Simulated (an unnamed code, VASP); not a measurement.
# SiB: VASP beside the unnamed code

```
Si B
1.0
     3.05292    0.00000    0.00000
     0.00000    3.05292    0.00000
     0.00000    0.00000    2.34478
Si B
1 1
Cartesian
  1.5265 1.5265 1.1724
  0.0000 0.0000 1.1724
```

Alike in both runs: functional PBE; k mesh 6 × 6 × 9; occupations gaussian, width 0.2 eV; no spin polarisation.

The unnamed code relaxed the structure, and its values are those at the end. VASP's run is a single point on that final structure, the one shown.

|  | VASP | unnamed code |
| --- | --- | --- |
| version | VASP 6.6.1 | unnamed code |
| potentials or method | VASP PAW PBE potentials, release 64 (Si, B) | scalar-relativistic, plane waves, PAW |
| plane-wave cutoff (eV) | 500 | 420 |
| valence electrons in the cell | 7 | 7 |

|  | VASP | unnamed code | unnamed code less VASP |
| --- | --- | --- | --- |
| gap on the k mesh at the Fermi level (eV) | none | none | - |
| pressure (GPa) | 0.0 | 0.0 | +0.07 |

A gap of «none» marks a metal or a gap that the smearing closes.

How long it took:

- unnamed code: 4.5 s of wall time on 1 thread of an Intel Xeon Platinum 8375C (Ice Lake), started by `dft run input.yaml --threads 1 --pin off --max-ram 2560MiB --backend cpu --events-out ev --progress --plain --runs-dir out`.

Each time is that of a single run on a host shared with other jobs, which can slow it. The unnamed code's time covers its whole relaxation, of 6 steps. The unnamed code was a development build. These times show the scale of the cost.
